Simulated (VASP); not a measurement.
# Cd4Te3O (Pm-3m) in VASP: single point with PBE

Aim: the single point of Cd4Te3O with PBE.

Everything below comes from runs of VASP 6.6.1. Logs are shortened: lines on timing, memory, paths and dates and some standing lists are left out, and cuts for length are marked.

### Step 1. The cell of the first run

Symmetry: Pm-3m, No. 221, cubic system. Conventional cell: a = 5.935 Å, b = 5.935 Å, c = 5.935 Å, α = 90.00°, β = 90.00°, γ = 90.00°. Within 3.9 Å of Cd (site symmetry m-3m) lie 6 Cd at 2.97 Å. Cd (site symmetry 4/mmm) has 2 Cd at 2.97 Å and 4 Te at 2.97 Å within 3.9 Å. Te (site symmetry 4/mmm) has 4 Cd at 2.97 Å and 2 O at 2.97 Å within 3.9 Å. Within 3.9 Å of O (site symmetry m-3m) lie 6 Te at 2.97 Å.

The cell was generated, and may not be a known phase.

### Step 2. Single point, PBE

INCAR reads:

```
  PREC = Accurate
  ENCUT = 600
  EDIFF = 1E-6
  ISMEAR = 0
  SIGMA = 0.15
  LREAL = False
  LASPH = True
  NELM = 120
  ALGO = Normal
  ISIF = 2
  LWAVE = False
  LCHARG = False
  GGA = PE
  NBANDS = 46
  GGA_COMPAT = False
```

KPOINTS reads:

```
Automatic mesh
0
Gamma
  2 2 2
```

POSCAR reads:

```
Cd4Te3O
1.0
    5.9349418160      0.0000000000      0.0000000000
    0.0000000000      5.9349418160      0.0000000000
    0.0000000000      0.0000000000      5.9349418160
Cd Te O
4 3 1
Direct
    0.5000000000      0.5000000000      0.5000000000
    0.0000000000      0.5000000000      0.5000000000
    0.5000000000      0.0000000000      0.5000000000
    0.5000000000      0.5000000000      0.0000000000
    0.5000000000      0.0000000000      0.0000000000
    0.0000000000      0.5000000000      0.0000000000
    0.0000000000      0.0000000000      0.5000000000
    0.0000000000      0.0000000000      0.0000000000
```

Potentials or basis: VASP PAW PBE potentials, release 64 (Cd, Te, O).

Started as:

```console
> cat potpaw_PBE.64/Cd/POTCAR potpaw_PBE.64/Te/POTCAR potpaw_PBE.64/O/POTCAR > POTCAR
> mpirun -np 1 vasp_std > vasp.out
```

OUTCAR:

```text
PREC = Accurate
   ENCUT = 600
   EDIFF = 1E-6
   ISMEAR = 0
   LREAL = False
   LASPH = True
   NELM = 120
   ISIF = 2
   GGA = PE

 ion  position               nearest neighbor table
   1  0.500  0.500  0.500-   2 2.97   3 2.97   4 2.97   4 2.97   3 2.97   2 2.97
   2  0.000  0.500  0.500-   1 2.97   6 2.97   7 2.97   6 2.97   7 2.97   1 2.97
   3  0.500  0.000  0.500-   1 2.97   5 2.97   7 2.97   5 2.97   1 2.97   7 2.97
   4  0.500  0.500  0.000-   1 2.97   5 2.97   6 2.97   1 2.97   5 2.97   6 2.97
   5  0.500  0.000  0.000-   3 2.97   4 2.97   3 2.97   4 2.97
   6  0.000  0.500  0.000-   2 2.97   4 2.97   2 2.97   4 2.97
   7  0.000  0.000  0.500-   2 2.97   3 2.97   2 2.97   3 2.97
   8  0.000  0.000  0.000-

  LATTYP: Found a simple cubic cell.
 ALAT       =     5.9349418160

  Lattice vectors:

 A1 = (   5.9349418160,   0.0000000000,   0.0000000000)
 A2 = (   0.0000000000,   5.9349418160,   0.0000000000)
 A3 = (   0.0000000000,   0.0000000000,   5.9349418160)

Analysis of symmetry for initial positions (statically):
=====================================================================
 Subroutine PRICEL returns:
 Original cell was already a primitive cell.

 Routine SETGRP: Setting up the symmetry group for a
 simple cubic supercell.

 Subroutine GETGRP returns: Found 48 space group operations
 (whereof 48 operations were pure point group operations)
 out of a pool of 48 trial point group operations.

The static configuration has the point symmetry O_h .

Analysis of symmetry for dynamics (positions and initial velocities):
=====================================================================
 Subroutine PRICEL returns:
 Original cell was already a primitive cell.

 Routine SETGRP: Setting up the symmetry group for a
 simple cubic supercell.

 Subroutine GETGRP returns: Found 48 space group operations
 (whereof 48 operations were pure point group operations)
 out of a pool of 48 trial point group operations.

The dynamic configuration has the point symmetry O_h .

 Subroutine INISYM returns: Found 48 space group operations
 (whereof 48 operations are pure point group operations),
 and found     1 'primitive' translations

----------------------------------------------------------------------------------------

                                     Primitive cell

  volume of cell :     209.0496

  direct lattice vectors                    reciprocal lattice vectors
     5.934941816  0.000000000  0.000000000     0.168493648  0.000000000  0.000000000
     0.000000000  5.934941816  0.000000000     0.000000000  0.168493648  0.000000000
     0.000000000  0.000000000  5.934941816     0.000000000  0.000000000  0.168493648

  length of vectors
     5.934941816  5.934941816  5.934941816     0.168493648  0.168493648  0.168493648

  position of ions in fractional coordinates (direct lattice)
     0.500000000  0.500000000  0.500000000
     0.000000000  0.500000000  0.500000000
     0.500000000  0.000000000  0.500000000
     0.500000000  0.500000000  0.000000000
     0.500000000  0.000000000  0.000000000
     0.000000000  0.500000000  0.000000000
     0.000000000  0.000000000  0.500000000
     0.000000000  0.000000000  0.000000000

  ion indices of the primitive-cell ions
   primitive index   ion index
                 1           1
                 2           2
                 3           3
                 4           4
                 5           5
                 6           6
                 7           7
                 8           8

----------------------------------------------------------------------------------------

 KPOINTS: Automatic mesh

Automatic generation of k-mesh.
 Grid dimensions read from file:
 generate k-points for:    2    2    2

 Generating k-lattice:

  Cartesian coordinates                     Fractional coordinates (reciprocal lattice)
     0.084246824  0.000000000  0.000000000     0.500000000  0.000000000  0.000000000
     0.000000000  0.084246824  0.000000000     0.000000000  0.500000000  0.000000000
     0.000000000  0.000000000  0.084246824     0.000000000  0.000000000  0.500000000

  Length of vectors
     0.084246824  0.084246824  0.084246824

  Shift w.r.t. Gamma in fractional coordinates (k-lattice)
     0.000000000  0.000000000  0.000000000

 Subroutine IBZKPT returns following result:
 ===========================================

 Found      4 irreducible k-points:

 Following reciprocal coordinates:
            Coordinates               Weight
  0.000000  0.000000  0.000000      1.000000
  0.500000  0.000000  0.000000      3.000000
  0.500000  0.500000  0.000000      3.000000
  0.500000  0.500000  0.500000      1.000000
   k-points           NKPTS =      4   k-points in BZ     NKDIM =      4   number of bands    NBANDS=     46
   number of dos      NEDOS =    301   number of ions     NIONS =      8
   total plane-waves  NPLWV = 110592
   dimension x,y,z NGX =    48 NGY =   48 NGZ =   48
   dimension x,y,z NGXF=    96 NGYF=   96 NGZF=   96
   ions per type =               4   3   1
   NGX,Y,Z   is equivalent  to a cutoff of  13.45, 13.45, 13.45 a.u.
   NGXF,Y,Z  is equivalent  to a cutoff of  26.89, 26.89, 26.89 a.u.
 SYSTEM =  unknown system
   PREC   = accura    normal or accurate (medium, high low for compatibility)
   ISTART =      0    job   : 0-new  1-cont  2-samecut
   ICHARG =      2    charge: 1-file 2-atom 10-const
   ISPIN  =      1    spin polarized calculation?
   LNONCOLLINEAR =      F non collinear calculations
   LSORBIT =      F    spin-orbit coupling
   LASPH  =      T    aspherical Exc in radial PAW
   ENCUT  =  600.0 eV  44.10 Ry    6.64 a.u.  11.85 11.85 11.85*2*pi/ulx,y,z
   NELM   =    120;   NELMIN=  2; NELMDL= -5     # of ELM steps
   EDIFF  = 0.1E-05   stopping-criterion for ELM
   LREAL  =      F    real-space projection
   EDIFFG = 0.1E-04   stopping-criterion for IOM
   NSW    =      0    number of steps for IOM
   IBRION =     -1    ionic relax: 0-MD 1-quasi-New 2-CG
   NFREE  =      0    steps in history (QN), initial steepest desc. (CG)
   ISIF   =      2    stress and relaxation
   ISYM   =      2    0-nonsym 1-usesym 2-fastsym
   POTIM  = 0.5000    time-step for ionic-motion
   TEBEG  =    0.0;   TEEND  =   0.0 temperature during run
   PSTRESS=    0.0 pullay stress
   NELECT =      72.0000    total number of electrons
   NUPDOWN=      -1.0000    fix difference up-down
   EMIN   =  10.00;   EMAX   =-10.00  energy-range for DOS
   EFERMI =   0.00;   METHOD = LEGACY
   ISMEAR =     0;   SIGMA  =   0.15  broadening in eV -4-tet -1-fermi 0-gaus
   EFERMI_NEDOS =   21; number of points for ismear=-14 and -15
   IALGO  =     38    algorithm
   IMIX   =      4    mixing-type and parameters
     AMIX     =   0.40;   BMIX     =  1.00
     AMIX_MAG =   1.60;   BMIX_MAG =  1.00
  volume/ion in A,a.u.               =      26.13       176.34
  Fermi-wavevector in a.u.,A,eV,Ry     =   1.147544  2.168543 17.916918  1.316856
  Thomas-Fermi vector in A             =   2.284223
   LORBIT       =      0    0 simple, 1 ext, 2 COOP (PROOUT), +10 PAW based schemes
   GGA     = PE    functional components
   LHFCALC =     F    Hartree Fock is set to
   AEXX    =    0.0000 exact exchange contribution
   IVDW    =     0    specifies the selected vdW correction
   LEPSILON=     F    determine dielectric tensor
   LRPA    =     F    only Hartree local field effects (RPA)
 non-spin polarized calculation
 Gauss-broadening in eV      SIGMA  =   0.15
  energy-cutoff  :      600.00
  volume of cell :      209.05
 maximum number of plane-waves:      7000
 NGX is ok and might be reduce to    48

 number of electron      72.0000024 magnetization

 Free energy of the ion-electron system (eV)
  ---------------------------------------------------
  ext. energy  EPLUGINS =         0.00000000
  ---------------------------------------------------
  free energy    TOTEN  =       -17.20689969 eV

  energy without entropy =      -17.14100037  energy(sigma->0) =      -17.17395003

 E-fermi :   3.5653     XC(G=0):  -9.7289

 val. band max:        3.4304806320   @ k =   0.5000   0.5000   0.5000
 cond. band min:       3.5985812077   @ k =   0.5000   0.5000   0.5000
 fundamental gap:      0.1681005756
 Fermi energy:         3.5652918779

 k-point     1 :       0.0000    0.0000    0.0000
  band No.  band energies     occupation
      1     -12.7036      2.00000
      2      -7.9540      2.00000
      3      -7.4532      2.00000
      4      -7.4532      2.00000
      5      -5.8984      2.00000
      6      -5.8984      2.00000
[... 38 lines left out ...]
     45       8.2291      0.00000
     46       8.2291      0.00000

 k-point     2 :       0.5000    0.0000    0.0000
  band No.  band energies     occupation
      1     -12.6891      2.00000
      2      -7.7197      2.00000
      3      -7.5827      2.00000
      4      -7.2313      2.00000
      5      -5.8977      2.00000
      6      -5.7138      2.00000
[... 38 lines left out ...]
     45       8.9316      0.00000
     46       9.2522      0.00000

 k-point     3 :       0.5000    0.5000    0.0000
  band No.  band energies     occupation
      1     -12.6760      2.00000
      2      -7.5045      2.00000
      3      -7.5045      2.00000
      4      -7.1644      2.00000
      5      -5.8217      2.00000
      6      -5.4300      2.00000
[... 38 lines left out ...]
     45       8.3282      0.00000
     46       9.6997      0.00000

 k-point     4 :       0.5000    0.5000    0.5000
  band No.  band energies     occupation
      1     -12.6640      2.00000
      2      -7.2625      2.00000
      3      -7.2625      2.00000
      4      -7.2625      2.00000
      5      -5.3240      2.00000
      6      -5.3240      2.00000
[... 38 lines left out ...]
     45       7.5347      0.00000
     46       7.5347      0.00000

------------------------ aborting loop because EDIFF is reached ----------------------------------------

  FORCE on cell =-STRESS in cart. coord.  units (eV):
  Direction    XX          YY          ZZ          XY          YZ          ZX
  --------------------------------------------------------------------------------------
  -------------------------------------------------------------------------------------
  Total       -0.1389454     -0.1389454     -0.1389454     -0.0000000     -0.0000000     -0.0000000
  in kB       -1.0648912     -1.0648912     -1.0648912     -0.0000000     -0.0000000     -0.0000000
  external PRESSURE =      -1.0648912 kB  Pullay stress =       0.0000000 kB

 VOLUME and BASIS-vectors are now :
 -----------------------------------------------------------------------------
  energy-cutoff  :      600.00
  volume of cell :      209.05
      direct lattice vectors                 reciprocal lattice vectors
     5.934941816  0.000000000  0.000000000     0.168493648  0.000000000  0.000000000
     0.000000000  5.934941816  0.000000000     0.000000000  0.168493648  0.000000000
     0.000000000  0.000000000  5.934941816     0.000000000  0.000000000  0.168493648

 POSITION                                       TOTAL-FORCE (eV/Angst)
 -----------------------------------------------------------------------------------
      2.96747      2.96747      2.96747         0.000000      0.000000      0.000000
      0.00000      2.96747      2.96747         0.000000      0.000000      0.000000
      2.96747      0.00000      2.96747         0.000000      0.000000      0.000000
      2.96747      2.96747      0.00000         0.000000      0.000000      0.000000
      2.96747      0.00000      0.00000         0.000000      0.000000      0.000000
      0.00000      2.96747      0.00000         0.000000      0.000000      0.000000
      0.00000      0.00000      2.96747         0.000000      0.000000      0.000000
      0.00000      0.00000      0.00000         0.000000      0.000000      0.000000
 -----------------------------------------------------------------------------------
    total drift:                                0.000000      0.000000     -0.000000

  FREE ENERGIE OF THE ION-ELECTRON SYSTEM (eV)
  ---------------------------------------------------
  free  energy   TOTEN  =       -17.2068996894 eV

  energy  without entropy=      -17.1410003655  energy(sigma->0) =      -17.17395003
```

Run time: 69 s. Hardware: 1 thread of Intel Xeon 8481C, shared host; peak memory 0.34 GiB.

Results:

- Free energy: -17.2069 eV
- Pressure: -0.1 GPa
- Band gap on the k mesh: zero (filled and empty bands touch)

Caveat: the k points lie up to 0.53 Å⁻¹ apart; semilocal functionals underestimate gaps, and a narrow one can read as zero; spin-orbit coupling is left out, which moves the levels of the heavy elements.

The gap in the log of VASP goes by the Fermi energy; the results here count the filled bands.